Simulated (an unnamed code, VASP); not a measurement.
## As in VASP and in the unnamed code

INCAR

```
PREC = Accurate
ENCUT = 520
EDIFF = 1E-7
ISMEAR = 0
SIGMA = 0.05
LREAL = F
LASPH = T
NELM = 60
ALGO = Normal
ISIF = 2
LWAVE = F
LCHARG = F
LDIPOL = T
IDIPOL = 3
DIPOL = 0.5 0.5 0.500
GGA = PE
IVDW = 12
NBANDS = 18
```

Contents of KPOINTS:

```
Automatic mesh
0
Gamma
  23 19 1
```

The input POSCAR:

```
As
1.0
    3.6996333949      0.0000000000      0.0000000000
    0.0000000000      4.5109115851      0.0000000000
    0.0000000000      0.0000000000     22.4045155575
As
4
Direct
    0.5000000000      0.9372433106      0.4463385952
    0.0000000000      0.5627566894      0.4463385952
    0.5000000000      0.0627570053      0.5536614048
    0.0000000000      0.4372429947      0.5536614048
```

Input for the unnamed code:

```yaml
crystal:
  lattice:
    - [3.6996333949, 0.0, 0.0]
    - [0.0, 4.5109115851, 0.0]
    - [0.0, 0.0, 22.4045155575]
  atoms:
    - { symbol: As, position: [0.5, 0.9372433106, 0.4463385952] }
    - { symbol: As, position: [0.0, 0.5627566894, 0.4463385952] }
    - { symbol: As, position: [0.5, 0.0627570053, 0.5536614048] }
    - { symbol: As, position: [0.0, 0.4372429947, 0.5536614048] }
basis:
  ecutwfc: 420.0
  fft_grid_basis: typed
kpoints:
  mp_grid: { grid: [23, 19, 1] }
hamiltonian:
  xc: pbe
  dispersion: d3bj
  pseudopotentials: { kind: paw }
scf:
  occupations: { method: gaussian, width: 0.05 }
output:
  forces: true
  eigenvalues: true
  band_densities:
    - { e_range: [-2.3, -1.5] }
    - { e_range: [-1.5, -0.9] }
    - { e_range: [-0.9, -0.55] }
    - { e_range: [-0.55, 0.0] }
    - { e_range: [0.0, 0.5] }
    - { e_range: [0.5, 0.85] }
    - { e_range: [0.85, 1.45] }
    - { e_range: [1.45, 2.05] }
  band_residual_tolerance: 1.0e-05
  write_potential: true
  elf: true
  write_density: true
  volumetric_format: npy
efield:
  axis: 3
  dipole_correction: true
  ramp_width: 0.04
checkpoint:
  read: start.run
  write: ck
  compress: false
  write_wavefunctions: false
  write_every: 100000
```

Alike in both runs: task single point; functional PBE; dispersion D3(BJ); k mesh 23 × 19 × 1; occupations gaussian, width 0.05 eV; no spin polarisation.

|  | VASP | unnamed code |
| --- | --- | --- |
| version | VASP 6.6.1 | unnamed code |
| potentials or method | VASP PAW PBE potentials, release 64 (As) | scalar-relativistic, plane waves, PAW |
| plane-wave cutoff (eV) | 520 | 420 |
| valence electrons in the cell | 20 | 60 |

```csv
,VASP,unnamed code,unnamed code less VASP
gap on the k mesh at the Fermi level (eV),0.38,0.39,+0.010
rms of the force components (eV/Å),0.035,0.002,-0.0339
```

Atom by atom the forces differ by 0.035 eV/Å (rms over components). VASP's potentials hold 20 valence electrons a cell and the unnamed code's 60, so a difference there can come from the potentials and not from the codes.

How long it took:

- unnamed code: 242 s of wall time on 1 thread of an Arm Neoverse V2, started by `dft run input.yaml --threads 1 --pin off --max-ram 2211MiB --backend cpu --events-out ev --progress --plain --runs-dir out`.

Each time is that of a single run on a shared host, so it is rough. A run may also have computed things that aren't shown. The unnamed code was a development build. These times show the scale of the cost.
